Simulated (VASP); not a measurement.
# CsZnSbO3 (P3m1) in VASP: single point with PBE

Aim: the single point of CsZnSbO3 with PBE.

Program: VASP 6.6.1. These are calculated values, not measurements. Logs are shortened: lines on timing, memory, paths and dates and some standing lists are left out, and cuts for length are marked.

## 1. The cell of the first run

Symmetry: P3m1, No. 156, trigonal system. Conventional cell: a = 3.480 Å, b = 3.480 Å, c = 9.447 Å, α = 90.00°, β = 90.00°, γ = 120.00°. Cs (site symmetry 3m) has 6 O at 2.96 to 3.11 Å and 6 Cs at 3.48 Å and 3 Zn at 3.61 Å and 3 Sb at 4.02 Å within 4.1 Å. Zn (site symmetry 3m) has 6 O at 2.10 to 2.67 Å within 2.8 Å. Within 3.1 Å of Sb (site symmetry 3m) lie 6 O at 2.35 to 2.40 Å. O (site symmetry 3m) has 3 Sb at 2.40 Å and 3 Cs at 2.96 Å and 3 O at 3.23 Å within 3.3 Å. O (site symmetry 3m) has 3 Sb at 2.35 Å and 3 Zn at 2.67 Å and 6 O at 3.11 to 3.23 Å within 3.3 Å. O (site symmetry 3m) has 3 Zn at 2.10 Å within 2.8 Å.

The cell was generated, and may not be a known phase.

## 2. Single point, PBE

INCAR reads:

```
PREC = Accurate
ENCUT = 600
EDIFF = 1E-6
ISMEAR = 0
SIGMA = 0.15
LREAL = F
LASPH = T
NELM = 120
ALGO = Normal
ISIF = 2
LWAVE = F
LCHARG = F
GGA = PE
NBANDS = 31
GGA_COMPAT = F
```

KPOINTS reads:

```
regular mesh
0
Gamma
  4 4 2
```

POSCAR reads:

```
CsZnSbO3
1.0
    3.4799082911      0.0000000026      0.0000000000
   -1.7399541478      3.0136889817      0.0000000000
    0.0000000000      0.0000000000      9.4471693109
Cs Zn Sb O
1 1 1 3
Direct
    0.3333333333      0.6666666667      0.6621188854
    0.6666666667      0.3333333333      0.3451881268
    0.0000000000      0.0000000000      1.0309909164
    0.6666666667      0.3333333333      0.8917651260
    0.3333333333      0.6666666667      0.1594367586
    0.0000000000      0.0000000000      0.4104991668
```

Potentials or basis: VASP PAW PBE potentials, release 64 (Cs_sv, Zn, Sb, O).

Started as:

```bash
$ cat potpaw_PBE.64/Cs_sv/POTCAR potpaw_PBE.64/Zn/POTCAR potpaw_PBE.64/Sb/POTCAR potpaw_PBE.64/O/POTCAR > POTCAR
$ mpirun -np 1 vasp_std > vasp.out
```

OUTCAR:

```text
PREC = Accurate
   ENCUT = 600
   EDIFF = 1E-6
   ISMEAR = 0
   LREAL = F
   LASPH = T
   NELM = 120
   ISIF = 2
   GGA = PE

 ion  position               nearest neighbor table
   1  0.333  0.667  0.662-
   2  0.667  0.333  0.345-   6 2.10   6 2.10   6 2.10
   3  0.000  0.000  0.031-   5 2.35   5 2.35   5 2.35   4 2.40   4 2.40   4 2.40
   4  0.667  0.333  0.892-   3 2.40   3 2.40   3 2.40
   5  0.333  0.667  0.159-   3 2.35   3 2.35   3 2.35
   6  0.000  0.000  0.410-   2 2.10   2 2.10   2 2.10

  LATTYP: Found a hexagonal cell.
 ALAT       =     3.4799082911
 C/A-ratio  =     2.7147753678

  Lattice vectors:

 A1 = (   3.4799082911,   0.0000000026,   0.0000000000)
 A2 = (  -1.7399541478,   3.0136889817,   0.0000000000)
 A3 = (   0.0000000000,   0.0000000000,   9.4471693109)

Analysis of symmetry for initial positions (statically):
=====================================================================
 Subroutine PRICEL returns:
 Original cell was already a primitive cell.

 Routine SETGRP: Setting up the symmetry group for a
 hexagonal supercell.

 Subroutine GETGRP returns: Found  6 space group operations
 (whereof  6 operations were pure point group operations)
 out of a pool of 24 trial point group operations.

The static configuration has the point symmetry C_3v.

Analysis of symmetry for dynamics (positions and initial velocities):
=====================================================================
 Subroutine PRICEL returns:
 Original cell was already a primitive cell.

 Routine SETGRP: Setting up the symmetry group for a
 hexagonal supercell.

 Subroutine GETGRP returns: Found  6 space group operations
 (whereof  6 operations were pure point group operations)
 out of a pool of 24 trial point group operations.

The dynamic configuration has the point symmetry C_3v.

 Subroutine INISYM returns: Found  6 space group operations
 (whereof  6 operations are pure point group operations),
 and found     1 'primitive' translations

----------------------------------------------------------------------------------------

                                     Primitive cell

  volume of cell :      99.0759

  direct lattice vectors                    reciprocal lattice vectors
     3.479908291  0.000000003  0.000000000     0.287363895  0.165909622  0.000000000
    -1.739954148  3.013688982  0.000000000    -0.000000000  0.331819244  0.000000000
     0.000000000  0.000000000  9.447169311     0.000000000  0.000000000  0.105851813

  length of vectors
     3.479908291  3.479908291  9.447169311     0.331819244  0.331819244  0.105851813

  position of ions in fractional coordinates (direct lattice)
     0.333333333  0.666666667  0.662118885
     0.666666667  0.333333333  0.345188127
     0.000000000  0.000000000  0.030990916
     0.666666667  0.333333333  0.891765126
     0.333333333  0.666666667  0.159436759
     0.000000000  0.000000000  0.410499167

  ion indices of the primitive-cell ions
   primitive index   ion index
                 1           1
                 2           2
                 3           3
                 4           4
                 5           5
                 6           6

----------------------------------------------------------------------------------------

 KPOINTS: regular mesh

Automatic generation of k-mesh.
 Grid dimensions read from file:
 generate k-points for:    4    4    2

 Generating k-lattice:

  Cartesian coordinates                     Fractional coordinates (reciprocal lattice)
     0.071840974  0.041477406  0.000000000     0.250000000  0.000000000  0.000000000
    -0.000000000  0.082954811  0.000000000     0.000000000  0.250000000  0.000000000
     0.000000000  0.000000000  0.052925907     0.000000000  0.000000000  0.500000000

  Length of vectors
     0.082954811  0.082954811  0.052925907

  Shift w.r.t. Gamma in fractional coordinates (k-lattice)
     0.000000000  0.000000000  0.000000000

 Subroutine IBZKPT returns following result:
 ===========================================

 Found      8 irreducible k-points:

 Following reciprocal coordinates:
            Coordinates               Weight
  0.000000  0.000000  0.000000      1.000000
  0.250000  0.000000  0.000000      6.000000
  0.500000  0.000000  0.000000      3.000000
  0.250000  0.250000  0.000000      6.000000
  0.000000  0.000000  0.500000      1.000000
  0.250000  0.000000  0.500000      6.000000
  0.500000  0.000000  0.500000      3.000000
  0.250000  0.250000  0.500000      6.000000
   k-points           NKPTS =      8   k-points in BZ     NKDIM =      8   number of bands    NBANDS=     31
   number of dos      NEDOS =    301   number of ions     NIONS =      6
   total plane-waves  NPLWV =  62720
   dimension x,y,z NGX =    28 NGY =   28 NGZ =   80
   dimension x,y,z NGXF=    56 NGYF=   56 NGZF=  160
   ions per type =               1   1   1   3
   NGX,Y,Z   is equivalent  to a cutoff of  13.38, 13.38, 14.08 a.u.
   NGXF,Y,Z  is equivalent  to a cutoff of  26.75, 26.75, 28.16 a.u.
 SYSTEM =  unknown system
   PREC   = accura    normal or accurate (medium, high low for compatibility)
   ISTART =      0    job   : 0-new  1-cont  2-samecut
   ICHARG =      2    charge: 1-file 2-atom 10-const
   ISPIN  =      1    spin polarized calculation?
   LNONCOLLINEAR =      F non collinear calculations
   LSORBIT =      F    spin-orbit coupling
   LASPH  =      T    aspherical Exc in radial PAW
   ENCUT  =  600.0 eV  44.10 Ry    6.64 a.u.   6.95  6.95 18.87*2*pi/ulx,y,z
   NELM   =    120;   NELMIN=  2; NELMDL= -5     # of ELM steps
   EDIFF  = 0.1E-05   stopping-criterion for ELM
   LREAL  =      F    real-space projection
[... 7 lines left out ...]
   TEBEG  =    0.0;   TEEND  =   0.0 temperature during run
   PSTRESS=    0.0 pullay stress
   NELECT =      44.0000    total number of electrons
   NUPDOWN=      -1.0000    fix difference up-down
   EMIN   =  10.00;   EMAX   =-10.00  energy-range for DOS
   EFERMI =   0.00;   METHOD = LEGACY
   ISMEAR =     0;   SIGMA  =   0.15  broadening in eV -4-tet -1-fermi 0-gaus
   EFERMI_NEDOS =   21; number of points for ismear=-14 and -15
   IALGO  =     38    algorithm
   IMIX   =      4    mixing-type and parameters
     AMIX     =   0.40;   BMIX     =  1.00
     AMIX_MAG =   1.60;   BMIX_MAG =  1.00
  volume/ion in A,a.u.               =      16.51       111.43
  Fermi-wavevector in a.u.,A,eV,Ry     =   1.249021  2.360307 21.225817  1.560054
  Thomas-Fermi vector in A             =   2.383081
   LORBIT       =      0    0 simple, 1 ext, 2 COOP (PROOUT), +10 PAW based schemes
   GGA     = PE    functional components
   LHFCALC =     F    Hartree Fock is set to
   AEXX    =    0.0000 exact exchange contribution
   IVDW    =     0    specifies the selected vdW correction
   LEPSILON=     F    determine dielectric tensor
   LRPA    =     F    only Hartree local field effects (RPA)
 non-spin polarized calculation
 Gauss-broadening in eV      SIGMA  =   0.15
  energy-cutoff  :      600.00
  volume of cell :       99.08
 maximum number of plane-waves:      3326
 NGX is ok and might be reduce to    28

 number of electron      44.0000002 magnetization

 Free energy of the ion-electron system (eV)
  ---------------------------------------------------
  ext. energy  EPLUGINS =         0.00000000
  ---------------------------------------------------
  free energy    TOTEN  =       -27.15857256 eV

  energy without entropy =      -27.15499214  energy(sigma->0) =      -27.15678235

 E-fermi :   4.9059     XC(G=0): -10.3780

 val. band max:        4.6725801158   @ k =   0.2500   0.2500   0.0000
 cond. band min:       5.0270806906   @ k =   0.0000   0.0000   0.5000
 fundamental gap:      0.3545005749
 Fermi energy:         4.9058578524

 k-point     1 :       0.0000    0.0000    0.0000
  band No.  band energies     occupation
      1     -18.2321      2.00000
      2     -13.8136      2.00000
      3     -12.9585      2.00000
      4     -12.5615      2.00000
      5      -4.7781      2.00000
      6      -3.5513      2.00000
[... 23 lines left out ...]
     30      11.3976      0.00000
     31      12.9231      0.00000

 k-point     2 :       0.2500    0.0000    0.0000
  band No.  band energies     occupation
      1     -17.8719      2.00000
      2     -13.4475      2.00000
      3     -12.7550      2.00000
      4     -12.4894      2.00000
      5      -5.0081      2.00000
      6      -4.4746      2.00000
[... 23 lines left out ...]
     30      11.5560      0.00000
     31      12.3043      0.00000

 k-point     3 :       0.5000    0.0000    0.0000
  band No.  band energies     occupation
      1     -17.4554      2.00000
      2     -12.9570      2.00000
      3     -12.6142      2.00000
      4     -12.4365      2.00000
      5      -6.5247      2.00000
      6      -4.6883      2.00000
[... 23 lines left out ...]
     30      11.5586      0.00000
     31      12.7828      0.00000

 k-point     4 :       0.2500    0.2500    0.0000
  band No.  band energies     occupation
      1     -17.4602      2.00000
      2     -12.9821      2.00000
      3     -12.5876      2.00000
      4     -12.4363      2.00000
      5      -5.9714      2.00000
      6      -4.8673      2.00000
[... 23 lines left out ...]
     30      11.0679      0.00000
     31      11.9050      0.00000

 k-point     5 :       0.0000    0.0000    0.5000
  band No.  band energies     occupation
      1     -18.2320      2.00000
      2     -13.8346      2.00000
      3     -12.8426      2.00000
      4     -12.6589      2.00000
      5      -4.7534      2.00000
      6      -3.5866      2.00000
[... 23 lines left out ...]
     30      10.7971      0.00000
     31      13.4556      0.00000

 k-point     6 :       0.2500    0.0000    0.5000
  band No.  band energies     occupation
      1     -17.8718      2.00000
      2     -13.4599      2.00000
      3     -12.6926      2.00000
      4     -12.5397      2.00000
      5      -5.0090      2.00000
      6      -4.4811      2.00000
[... 23 lines left out ...]
     30      11.4492      0.00000
     31      12.3052      0.00000

 k-point     7 :       0.5000    0.0000    0.5000
  band No.  band energies     occupation
      1     -17.4554      2.00000
      2     -12.9596      2.00000
      3     -12.6039      2.00000
      4     -12.4445      2.00000
      5      -6.5232      2.00000
      6      -4.6216      2.00000
[... 23 lines left out ...]
     30      11.8551      0.00000
     31      12.4636      0.00000

 k-point     8 :       0.2500    0.2500    0.5000
  band No.  band energies     occupation
      1     -17.4602      2.00000
      2     -12.9834      2.00000
      3     -12.5850      2.00000
      4     -12.4376      2.00000
      5      -5.9721      2.00000
      6      -4.8804      2.00000
[... 23 lines left out ...]
     30      11.0470      0.00000
     31      12.1199      0.00000

------------------------ aborting loop because EDIFF is reached ----------------------------------------

  FORCE on cell =-STRESS in cart. coord.  units (eV):
  Direction    XX          YY          ZZ          XY          YZ          ZX
  --------------------------------------------------------------------------------------
  -------------------------------------------------------------------------------------
  Total       -0.1841798     -0.1841798     -0.3693342     -0.0000000      0.0000000      0.0000000
  in kB       -2.9784105     -2.9784105     -5.9725833     -0.0000000      0.0000000      0.0000000
  external PRESSURE =      -3.9764681 kB  Pullay stress =       0.0000000 kB

 VOLUME and BASIS-vectors are now :
 -----------------------------------------------------------------------------
  energy-cutoff  :      600.00
  volume of cell :       99.08
      direct lattice vectors                 reciprocal lattice vectors
     3.479908291  0.000000003  0.000000000     0.287363895  0.165909622  0.000000000
    -1.739954148  3.013688982  0.000000000    -0.000000000  0.331819244  0.000000000
     0.000000000  0.000000000  9.447169311     0.000000000  0.000000000  0.105851813

 POSITION                                       TOTAL-FORCE (eV/Angst)
 -----------------------------------------------------------------------------------
     -0.00000      2.00913      6.25515        -0.000000      0.000000     -0.044362
      1.73995      1.00456      3.26105        -0.000000     -0.000000     -0.099282
      0.00000      0.00000      0.29278        -0.000000      0.000000      0.048561
      1.73995      1.00456      8.42466         0.000000     -0.000000      0.101440
     -0.00000      2.00913      1.50623         0.000000      0.000000     -0.011083
      0.00000      0.00000      3.87806        -0.000000      0.000000      0.004725
 -----------------------------------------------------------------------------------
    total drift:                               -0.000002      0.000001      0.000534

  FREE ENERGIE OF THE ION-ELECTRON SYSTEM (eV)
  ---------------------------------------------------
  free  energy   TOTEN  =       -27.1585725570 eV

  energy  without entropy=      -27.1549921363  energy(sigma->0) =      -27.15678235
```

It took 74 s on 1 thread of Intel Xeon (Emerald Rapids), shared host; peak memory 0.26 GiB.

Results:

- Free energy: -27.1586 eV
- Pressure: -0.4 GPa
- Largest force: 0.101 eV/Å
- Band gap on the k mesh: 0.35 eV (least direct gap 1.14 eV)

Forces in eV/Å, atoms in the order of the input:
```
Cs   0.000  0.000 -0.044
Zn   0.000  0.000 -0.099
Sb   0.000  0.000  0.049
O    0.000  0.000  0.101
O    0.000  0.000 -0.011
O    0.000  0.000  0.005
```

Stress tensor (GPa, compression positive):
```
-0.30  0.00  0.00
 0.00 -0.30  0.00
 0.00  0.00 -0.60
```

Caveat: the k points lie up to 0.52 Å⁻¹ apart; semilocal functionals underestimate gaps, and a narrow one can read as zero; spin-orbit coupling is left out, which moves the levels of the heavy elements. A k mesh can miss the band edges.
